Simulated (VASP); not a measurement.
# Cs3CdBr5 (I4/mcm) in VASP: notebook

Cs3CdBr5 is run at these levels: HSE06, PBE0; tasks: single point.

Everything below comes from runs of VASP 6.6.1. Logs are shortened: lines on timing, memory, paths and dates and some standing lists are left out, and cuts for length are marked.

### Step 1. The cell of the first run

Symmetry: I4/mcm, No. 140, tetragonal system. The conventional cell has a = 9.633 Å, b = 9.633 Å, c = 15.981 Å, α = 90.00°, β = 90.00°, γ = 90.00°. Cs (site symmetry m2m) has 8 Br at 3.56 to 3.82 Å and 1 Cs at 4.27 Å and 2 Cd at 4.53 Å within 4.7 Å. Cs (site symmetry 422) has 10 Br at 3.99 to 4.00 Å and 4 Cd at 4.82 Å and 8 Cs at 5.40 Å within 5.5 Å. Within 3.4 Å of Cd (site symmetry -42m) lie 4 Br at 2.60 Å. Br (site symmetry m) has 1 Cd at 2.60 Å within 3.4 Å. Br (site symmetry 4/m) has 6 Cs at 3.64 to 4.00 Å and 8 Br at 4.38 Å within 4.8 Å.

### Step 2. Single point, HSE06

POSCAR reads:

```
Cs3CdBr5
1.0
   -4.8164614449      4.8164614449      7.9905265053
    4.8164614449     -4.8164614449      7.9905265053
    4.8164614449      4.8164614449     -7.9905265053
Cs Cd Br
6 2 10
Direct
    0.1565866426      0.6565866426      0.8131732852
    0.8434133574      0.3434133574      0.1868267148
    0.6565866426      0.8434133574      0.5000000000
    0.3434133574      0.1565866426      0.5000000000
    0.7500000000      0.7500000000      0.0000000000
    0.2500000000      0.2500000000      0.0000000000
    0.2500000000      0.7500000000      0.5000000000
    0.7500000000      0.2500000000      0.5000000000
    0.8023425778      0.3023425778      0.8027037190
    0.4996388588      0.9996388588      0.1972962810
    0.3023425778      0.4996388588      0.5000000000
    0.9996388588      0.8023425778      0.5000000000
    0.1976574222      0.6976574222      0.1972962810
    0.5003611412      0.0003611412      0.8027037190
    0.6976574222      0.5003611412      0.5000000000
    0.0003611412      0.1976574222      0.5000000000
    0.0000000000      0.0000000000      0.0000000000
    0.5000000000      0.5000000000      0.0000000000
```

INCAR.step1 reads:

```
SYSTEM = Cs3CdBr5
PREC = Accurate
ENCUT = 520
EDIFF = 1E-5
ISMEAR = 0
SIGMA = 0.01
LREAL = Auto
LASPH = .True.
NELM = 100
ALGO = Normal
ISIF = 2
LWAVE = .True.
LCHARG = .False.
GGA = PE
NBANDS = 89
LUSENCCL = .False.
```

INCAR.step2 reads:

```
SYSTEM = Cs3CdBr5
PREC = Accurate
ENCUT = 520
EDIFF = 1E-6
ISMEAR = 0
SIGMA = 0.01
LREAL = Auto
LASPH = .True.
NELM = 100
ALGO = Normal
ISIF = 2
LWAVE = .False.
LCHARG = .False.
GGA = PE
LHFCALC = .True.
HFSCREEN = 0.2079
PRECFOCK = Fast
ISTART = 1
NBANDS = 89
LUSENCCL = .False.
```

KPOINTS reads:

```
Automatic mesh
0
Gamma
  2 2 2
  0 0 0
```

Potentials or basis: VASP PAW PBE potentials, release 64 (Cs_sv, Cd, Br).

On the command line:

```sh
$ cat potpaw_PBE.64/Cs_sv/POTCAR potpaw_PBE.64/Cd/POTCAR potpaw_PBE.64/Br/POTCAR > POTCAR
$ cp INCAR.step1 INCAR
$ mpirun -np 1 vasp_std > vasp.out
$ cp INCAR.step2 INCAR
$ mpirun -np 1 vasp_std > vasp.out
```

OUTCAR:

```text
SYSTEM = Cs3CdBr5
   PREC = Accurate
   ENCUT = 520
   EDIFF = 1E-6
   ISMEAR = 0
   LREAL = Auto
   LASPH = .True.
   NELM = 100
   ISIF = 2
   GGA = PE
   LHFCALC = .True.
   HFSCREEN = 0.2079
   PRECFOCK = Fast
   ISTART = 1

 ion  position               nearest neighbor table
   1  0.157  0.657  0.813-
   2  0.843  0.343  0.187-
   3  0.657  0.843  0.500-
   4  0.343  0.157  0.500-
   5  0.750  0.750  0.000-
   6  0.250  0.250  0.000-
   7  0.250  0.750  0.500-  11 2.60  12 2.60  13 2.60  14 2.60
   8  0.750  0.250  0.500-   9 2.60  10 2.60  15 2.60  16 2.60
   9  0.802  0.302  0.803-   8 2.60
  10  0.500  1.000  0.197-   8 2.60
  11  0.302  0.500  0.500-   7 2.60
  12  1.000  0.802  0.500-   7 2.60
  13  0.198  0.698  0.197-   7 2.60
  14  0.500  0.000  0.803-   7 2.60
  15  0.698  0.500  0.500-   8 2.60
  16  0.000  0.198  0.500-   8 2.60
  17  0.000  0.000  0.000-
  18  0.500  0.500  0.000-

  LATTYP: Found a body centered tetragonal cell.
 ALAT       =     9.6329228898
 C/A-ratio  =     1.6590035230

  Lattice vectors:

 A1 = (  -4.8164614449,   4.8164614449,   7.9905265053)
 A2 = (   4.8164614449,  -4.8164614449,   7.9905265053)
 A3 = (   4.8164614449,   4.8164614449,  -7.9905265053)

Analysis of symmetry for initial positions (statically):
=====================================================================
 Subroutine PRICEL returns:
 Original cell was already a primitive cell.

 Routine SETGRP: Setting up the symmetry group for a
 body centered tetragonal supercell.

 Subroutine GETGRP returns: Found 16 space group operations
 (whereof  8 operations were pure point group operations)
 out of a pool of 16 trial point group operations.

The static configuration has the point symmetry C_4h.
 The point group associated with its full space group is D_4h.

Analysis of symmetry for dynamics (positions and initial velocities):
=====================================================================
 Subroutine PRICEL returns:
 Original cell was already a primitive cell.

 Routine SETGRP: Setting up the symmetry group for a
 body centered tetragonal supercell.

 Subroutine GETGRP returns: Found 16 space group operations
 (whereof  8 operations were pure point group operations)
 out of a pool of 16 trial point group operations.

The dynamic configuration has the point symmetry C_4h.
 The point group associated with its full space group is D_4h.

 Subroutine INISYM returns: Found 16 space group operations
 (whereof  8 operations are pure point group operations),
 and found     1 'primitive' translations

----------------------------------------------------------------------------------------

                                     Primitive cell

  volume of cell :     741.4666

  direct lattice vectors                    reciprocal lattice vectors
    -4.816461445  4.816461445  7.990526505     0.000000000  0.103810651  0.062574099
     4.816461445 -4.816461445  7.990526505     0.103810651  0.000000000  0.062574099
     4.816461445  4.816461445 -7.990526505     0.103810651  0.103810651  0.000000000

  length of vectors
    10.499767404 10.499767404 10.499767404     0.121211259  0.121211259  0.146810431

  position of ions in fractional coordinates (direct lattice)
     0.156586643  0.656586643  0.813173285
     0.843413357  0.343413357  0.186826715
     0.656586643  0.843413357  0.500000000
     0.343413357  0.156586643  0.500000000
     0.750000000  0.750000000  0.000000000
     0.250000000  0.250000000  0.000000000
[... 10 lines left out ...]
     0.000000000  0.000000000  0.000000000
     0.500000000  0.500000000  0.000000000

  ion indices of the primitive-cell ions
   primitive index   ion index
                 1           1
                 2           2
                 3           3
                 4           4
                 5           5
                 6           6
[... 10 lines left out ...]
                17          17
                18          18

----------------------------------------------------------------------------------------

 KPOINTS: Automatic mesh

Automatic generation of k-mesh.
 Grid dimensions read from file:
 generate k-points for:    2    2    2

 Generating k-lattice:

  Cartesian coordinates                     Fractional coordinates (reciprocal lattice)
     0.000000000  0.051905326  0.031287050     0.500000000  0.000000000  0.000000000
     0.051905326  0.000000000  0.031287050     0.000000000  0.500000000  0.000000000
     0.051905326  0.051905326  0.000000000     0.000000000  0.000000000  0.500000000

  Length of vectors
     0.060605629  0.060605629  0.073405216

  Shift w.r.t. Gamma in fractional coordinates (k-lattice)
     0.000000000  0.000000000  0.000000000

 Subroutine IBZKPT returns following result:
 ===========================================

 Found      4 irreducible k-points:

 Following reciprocal coordinates:
            Coordinates               Weight
  0.000000  0.000000  0.000000      1.000000
  0.500000  0.000000  0.000000      4.000000
  0.500000  0.500000  0.000000      2.000000
  0.500000  0.500000  0.500000      1.000000
   k-points           NKPTS =      4   k-points in BZ     NKDIM =      8   number of bands    NBANDS=     89
   number of dos      NEDOS =    301   number of ions     NIONS =     18
   total plane-waves  NPLWV = 512000
   dimension x,y,z NGX =    80 NGY =   80 NGZ =   80
   dimension x,y,z NGXF=   160 NGYF=  160 NGZF=  160
   ions per type =               6   2  10
   NGX,Y,Z   is equivalent  to a cutoff of  12.67, 12.67, 12.67 a.u.
   NGXF,Y,Z  is equivalent  to a cutoff of  25.33, 25.33, 25.33 a.u.
 SYSTEM =  Cs3CdBr5
   PREC   = accura    normal or accurate (medium, high low for compatibility)
   ISTART =      1    job   : 0-new  1-cont  2-samecut
   ICHARG =      0    charge: 1-file 2-atom 10-const
   ISPIN  =      1    spin polarized calculation?
   LNONCOLLINEAR =      F non collinear calculations
   LSORBIT =      F    spin-orbit coupling
   LASPH  =      T    aspherical Exc in radial PAW
   ENCUT  =  520.0 eV  38.22 Ry    6.18 a.u.  19.52 19.52 19.52*2*pi/ulx,y,z
   NELM   =    100;   NELMIN=  2; NELMDL=  0     # of ELM steps
   EDIFF  = 0.1E-05   stopping-criterion for ELM
   LREAL  =      T    real-space projection
   EDIFFG = 0.1E-04   stopping-criterion for IOM
   NSW    =      0    number of steps for IOM
   IBRION =     -1    ionic relax: 0-MD 1-quasi-New 2-CG
   NFREE  =      0    steps in history (QN), initial steepest desc. (CG)
   ISIF   =      2    stress and relaxation
   ISYM   =      3    0-nonsym 1-usesym 2-fastsym
   POTIM  = 0.5000    time-step for ionic-motion
   TEBEG  =    0.0;   TEEND  =   0.0 temperature during run
   PSTRESS=    0.0 pullay stress
   NELECT =     148.0000    total number of electrons
   NUPDOWN=      -1.0000    fix difference up-down
   EMIN   =  10.00;   EMAX   =-10.00  energy-range for DOS
   EFERMI =   0.00;   METHOD = LEGACY
   ISMEAR =     0;   SIGMA  =   0.01  broadening in eV -4-tet -1-fermi 0-gaus
   EFERMI_NEDOS =   21; number of points for ismear=-14 and -15
   IALGO  =     38    algorithm
   IMIX   =      1    mixing-type and parameters
     AMIX     =   0.40;   BMIX     =  1.00
     AMIX_MAG =   1.60;   BMIX_MAG =  1.00
  volume/ion in A,a.u.               =      41.19       277.98
  Fermi-wavevector in a.u.,A,eV,Ry     =   0.956749  1.807994 12.454358  0.915369
  Thomas-Fermi vector in A             =   2.085706
   LORBIT       =      0    0 simple, 1 ext, 2 COOP (PROOUT), +10 PAW based schemes
   GGA     = PE    functional components
   LHFCALC =     T    Hartree Fock is set to
   PRECFOCK=fast      Normal, Fast or Accurate (Low or Medium for compatibility)
   ENCUT4O =  -1.0   cutoff for four orbital integrals eV
   NKREDX  =     1    reduce k-point grid by
   NKREDY  =     1    reduce k-point grid by
   NKREDZ  =     1    reduce k-point grid by
   AEXX    =    0.2500 exact exchange contribution
   HFSCREEN=    0.2079 screening length (either q_TF or 0.3 A-1)
   HFSCREENC=   0.2079 screening length for correlation (either q_TF or 0.3 A-1)
   ENCUTFOCK=  -1.0 apply spherical cutoff to Coloumb kernel
   IVDW    =     0    specifies the selected vdW correction
   LEPSILON=     F    determine dielectric tensor
   LRPA    =     F    only Hartree local field effects (RPA)
 non-spin polarized calculation
 Gauss-broadening in eV      SIGMA  =   0.01
  energy-cutoff  :      520.00
  volume of cell :      741.47
 maximum number of plane-waves:     19994
 NGX is ok and might be reduce to    80

 number of electron     148.0000002 magnetization

 Free energy of the ion-electron system (eV)
  ---------------------------------------------------
  ext. energy  EPLUGINS =         0.00000000
  ---------------------------------------------------
  free energy    TOTEN  =       -59.95743491 eV

  energy without entropy =      -59.95743491  energy(sigma->0) =      -59.95743491

 E-fermi :  -1.4126     XC(G=0):  -6.3499

 val. band max:       -1.5300686520   @ k =   0.5000   0.5000   0.5000
 cond. band min:       2.7752447009   @ k =   0.0000   0.0000   0.0000
 fundamental gap:      4.3053133529
 Fermi energy:        -1.4126290339

 k-point     1 :       0.0000    0.0000    0.0000
  band No.  band energies     occupation
      1     -22.8597      2.00000
      2     -22.8586      2.00000
      3     -22.7191      2.00000
      4     -22.7028      2.00000
      5     -22.6821      2.00000
      6     -22.6821      2.00000
[... 78 lines left out ...]
     85       5.9431      0.00000
     86       5.9530      0.00000

 k-point     2 :       0.5000    0.0000    0.0000
  band No.  band energies     occupation
      1     -22.8591      2.00000
      2     -22.8591      2.00000
      3     -22.7114      2.00000
      4     -22.7114      2.00000
      5     -22.6818      2.00000
      6     -22.6818      2.00000
[... 78 lines left out ...]
     85       5.7404      0.00000
     86       5.7404      0.00000

 k-point     3 :       0.5000    0.5000    0.0000
  band No.  band energies     occupation
      1     -22.8591      2.00000
      2     -22.8590      2.00000
      3     -22.7106      2.00000
      4     -22.7106      2.00000
      5     -22.6827      2.00000
      6     -22.6826      2.00000
[... 78 lines left out ...]
     85       5.7032      0.00000
     86       5.8514      0.00000

 k-point     4 :       0.5000    0.5000    0.5000
  band No.  band energies     occupation
      1     -22.8594      2.00000
      2     -22.8587      2.00000
      3     -22.7193      2.00000
      4     -22.7028      2.00000
      5     -22.6822      2.00000
      6     -22.6821      2.00000
[... 78 lines left out ...]
     85       5.6165      0.00000
     86       5.9588      0.00000
 [bands above 86 left out]

------------------------ aborting loop because EDIFF is reached ----------------------------------------

  FORCE on cell =-STRESS in cart. coord.  units (eV):
  Direction    XX          YY          ZZ          XY          YZ          ZX
  --------------------------------------------------------------------------------------
  -------------------------------------------------------------------------------------
  Total        1.6575462      1.6575462      1.8029898      0.0000000     -0.0000000      0.0000000
  in kB        3.5816625      3.5816625      3.8959402      0.0000000     -0.0000000      0.0000000
  external PRESSURE =       3.6864217 kB  Pullay stress =       0.0000000 kB

 VOLUME and BASIS-vectors are now :
 -----------------------------------------------------------------------------
  energy-cutoff  :      520.00
  volume of cell :      741.47
      direct lattice vectors                 reciprocal lattice vectors
    -4.816461445  4.816461445  7.990526505     0.000000000  0.103810651  0.062574099
     4.816461445 -4.816461445  7.990526505     0.103810651  0.000000000  0.062574099
     4.816461445  4.816461445 -7.990526505     0.103810651  0.103810651  0.000000000

 POSITION                                       TOTAL-FORCE (eV/Angst)
 -----------------------------------------------------------------------------------
      6.32485      1.50839     -0.00000         0.021945      0.021945      0.000000
     -1.50839      3.30807      7.99053        -0.021945     -0.021945     -0.000000
      3.30807      1.50839      7.99053        -0.021945      0.021945      0.000000
      1.50839      3.30807      0.00000         0.021945     -0.021945      0.000000
      0.00000      0.00000     11.98579         0.000000     -0.000000     -0.000000
      0.00000      0.00000      3.99526         0.000000     -0.000000      0.000000
[... 10 lines left out ...]
      0.00000      0.00000      0.00000         0.000000      0.000000      0.000000
      0.00000      0.00000      7.99053         0.000000     -0.000000      0.000000
 -----------------------------------------------------------------------------------
    total drift:                               -0.000000     -0.000002      0.000000

  FREE ENERGIE OF THE ION-ELECTRON SYSTEM (eV)
  ---------------------------------------------------
  free  energy   TOTEN  =       -59.9574349064 eV

  energy  without entropy=      -59.9574349064  energy(sigma->0) =      -59.95743491
```

Wall time 20 min (1 × NVIDIA H100 80GB with 1 thread of AMD EPYC 7R13 (Zen 3), shared host); peak memory 1.8 GiB.

Results:

- Free energy: -59.9574 eV
- Pressure: 0.4 GPa
- Largest force: 0.031 eV/Å
- Band gap on the k mesh: 4.31 eV (least direct gap 4.32 eV)

Forces in eV/Å, atoms in the order of the input:
```
Cs   0.022  0.022  0.000
Cs  -0.022 -0.022  0.000
Cs  -0.022  0.022  0.000
Cs   0.022 -0.022  0.000
Cs   0.000  0.000  0.000
Cs   0.000  0.000  0.000
Cd   0.000  0.000  0.000
Cd   0.000  0.000  0.000
Br  -0.012 -0.012  0.006
Br   0.012  0.012  0.006
Br   0.012 -0.012  0.006
Br  -0.012  0.012  0.006
Br   0.012  0.012 -0.006
Br  -0.012 -0.012 -0.006
Br  -0.012  0.012 -0.006
Br   0.012 -0.012 -0.006
Br   0.000  0.000  0.000
Br   0.000  0.000  0.000
```

Caveat: the PAW data sets were made with another functional, which shifts forces and pressure a little; spin-orbit coupling is left out, which moves the levels of the heavy elements. A k mesh can miss the band edges.

### Step 3. Single point, PBE0

POSCAR is that of step 2.

INCAR.step1 reads:

```
ALGO = Normal
EDIFF = 1E-5
ENCUT = 520
GGA = PE
ISIF = 2
ISMEAR = 0
LASPH = T
LCHARG = F
LREAL = Auto
LUSENCCL = F
LWAVE = T
NBANDS = 89
NELM = 80
PREC = Accurate
SIGMA = 0.01
```

INCAR.step2 reads:

```
AEXX = 0.25
ALGO = Normal
EDIFF = 1E-6
ENCUT = 520
GGA = PE
ISIF = 2
ISMEAR = 0
ISTART = 1
LASPH = T
LCHARG = F
LHFCALC = T
LREAL = Auto
LUSENCCL = F
LWAVE = F
NBANDS = 89
NELM = 80
PREC = Accurate
PRECFOCK = Fast
SIGMA = 0.01
```

KPOINTS reads:

```
k-points
0
Gamma
  2 2 2
```

Potentials or basis: VASP PAW PBE potentials, release 64 (Cs_sv, Cd, Br).

On the command line:

```sh
$ cat potpaw_PBE.64/Cs_sv/POTCAR potpaw_PBE.64/Cd/POTCAR potpaw_PBE.64/Br/POTCAR > POTCAR
$ cp INCAR.step1 INCAR
$ mpirun -np 1 vasp_std > vasp.out
$ cp INCAR.step2 INCAR
$ mpirun -np 1 vasp_std > vasp.out
```

Run time: 20 min. Hardware: 1 × NVIDIA H100 80GB with 1 thread of AMD EPYC 7R13 (Zen 3), shared host; peak memory 1.8 GiB.

It converged, with:

| Item | Value |
| --- | --- |
| Free energy | -64.4978 eV |
| Pressure | 0.3 GPa |
| Largest force | 0.030 eV/Å |
| Band gap on the k mesh | 5.04 eV (least direct gap 5.06 eV) |

Forces on the atoms (eV/Å):
```
Cs   0.021  0.021  0.000
Cs  -0.021 -0.021  0.000
Cs  -0.021  0.021  0.000
Cs   0.021 -0.021  0.000
Cs   0.000  0.000  0.000
Cs   0.000  0.000  0.000
Cd   0.000  0.000  0.000
Cd   0.000  0.000  0.000
Br  -0.015 -0.015  0.007
Br   0.015  0.015  0.007
Br   0.015 -0.015  0.007
Br  -0.015  0.015  0.007
Br   0.015  0.015 -0.007
Br  -0.015 -0.015 -0.007
Br  -0.015  0.015 -0.007
Br   0.015 -0.015 -0.007
Br   0.000  0.000  0.000
Br   0.000  0.000  0.000
```

Levels at points of the mesh, in eV from the valence-band top:
| k point | band 72 | band 73 | band 74 | band 75 | band 76 | band 77 |
| --- | --- | --- | --- | --- | --- | --- |
| (0.00, 0.00, 0.00) | -0.07 | -0.01 | -0.01 | 5.04 | 6.06 | 7.41 |
| (0.50, 0.00, 0.00) | -0.15 | -0.12 | -0.12 | 5.78 | 5.78 | 7.20 |
| (0.50, 0.50, 0.00) | -0.09 | -0.03 | -0.01 | 5.76 | 5.83 | 6.97 |
| (0.50, 0.50, 0.50) | -0.05 | -0.05 | 0.00 | 5.78 | 5.99 | 6.78 |

Caveat: the PAW data sets were made with another functional, which shifts forces and pressure a little; spin-orbit coupling is left out, which moves the levels of the heavy elements. A k mesh can miss the band edges.
